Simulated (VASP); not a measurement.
A run of VASP 6.6.1:

Contents of INCAR:

```
ALGO = Normal
EDIFF = 1E-7
EDIFFG = -0.01
ENCUT = 600
GGA = PS
IBRION = 2
ISIF = 3
ISMEAR = -1
LASPH = T
LCHARG = F
LDAU = T
LDAUJ = 0 0
LDAUL = 2 -1
LDAUPRINT = 1
LDAUTYPE = 2
LDAUU = 8 0
LMAXMIX = 4
LREAL = F
LWAVE = F
NELM = 150
NSW = 60
PREC = Accurate
SIGMA = 0.05
```

Contents of KPOINTS:

```
k-points
0
Gamma
  9 9 5
```

File POSCAR:

```
CuO
1.0
    1.9909680000     -2.1535500000      0.0000000000
    1.9909680000      2.1535500000      0.0000000000
    0.0000000000      0.0000000000      5.1559280000
Cu O
2 2
Direct
    0.5000000000      0.0000000000      0.0000000000
    0.0000000000      0.5000000000      0.5000000000
    0.5000000000      0.5000000000      0.2500000000
    0.5000000000      0.5000000000      0.7500000000
```

Potentials or basis: VASP PAW PBE potentials, release 64 (Cu, O).

Launch:

```sh
$ cat potpaw_PBE.64/Cu/POTCAR potpaw_PBE.64/O/POTCAR > POTCAR
$ mpirun -np 1 vasp_std > vasp.out
```

Hardware: 1 thread of Intel(R) Xeon(R) 6975P-C (Granite Rapids), with other jobs on the host.

Task: Estimate the wall time of this run.

Result: Run time: 120 s on 1 thread of Intel(R) Xeon(R) 6975P-C (Granite Rapids), with other jobs on the host, peak memory 0.21 GiB. Counts: scf iterations 56, k points 75, ion steps 5.
